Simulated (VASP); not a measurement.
A run of VASP 6.6.1 is set up as follows.

File INCAR:

```
SYSTEM = Rb3W
PREC = Accurate
ENCUT = 600
EDIFF = 1E-7
ISMEAR = 0
SIGMA = 0.1
LREAL = .FALSE.
LASPH = .TRUE.
NELM = 60
ALGO = Fast
ISIF = 3
LWAVE = .FALSE.
LCHARG = .FALSE.
GGA = PE
IBRION = 2
NSW = 100
EDIFFG = -0.01
```

File KPOINTS:

```
Automatic mesh
0
G
  8 8 8
  0 0 0
```

POSCAR

```
Rb3W
1.0
    5.6935841264      0.0000000000      0.0000000000
    0.0000000000      5.6935841264      0.0000000000
    0.0000000000      0.0000000000      5.6935841264
Rb W
3 1
Direct
    0.0000000000      0.5000000000      0.5000000000
    0.5000000000      0.0000000000      0.5000000000
    0.5000000000      0.5000000000      0.0000000000
    0.0000000000      0.0000000000      0.0000000000
```

Potentials or basis: VASP PAW PBE potentials, release 64 (Rb_sv, W_sv).

Launch:

```console
$ cat potpaw_PBE.64/Rb_sv/POTCAR potpaw_PBE.64/W_sv/POTCAR > POTCAR
$ mpirun -np 1 vasp_std > vasp.out
```

Q: Predict the space group after relaxing (to 0.1 Å).

A: Pm-3m (No. 221).

Q: What does it give for the relaxed volume?

A: 47.21 Å³/atom.

The path:
| step | energy change (eV) | largest force (eV/Å) | pressure (GPa) | volume (Å³) |
| --- | --- | --- | --- | --- |
| 1 | 0.0000 | 0.0000 | 0.18 | 184.57 |
| 2 | -0.0013 | 0.0000 | 0.12 | 185.95 |
| 3 | -0.0024 | 0.0000 | 0.01 | 188.84 |

The PBE cell relaxation behind this (4 atoms in its input) took 21 min (wall time) on one MPI rank of Intel Xeon Platinum 8488C (Sapphire Rapids). The host was shared with other jobs.
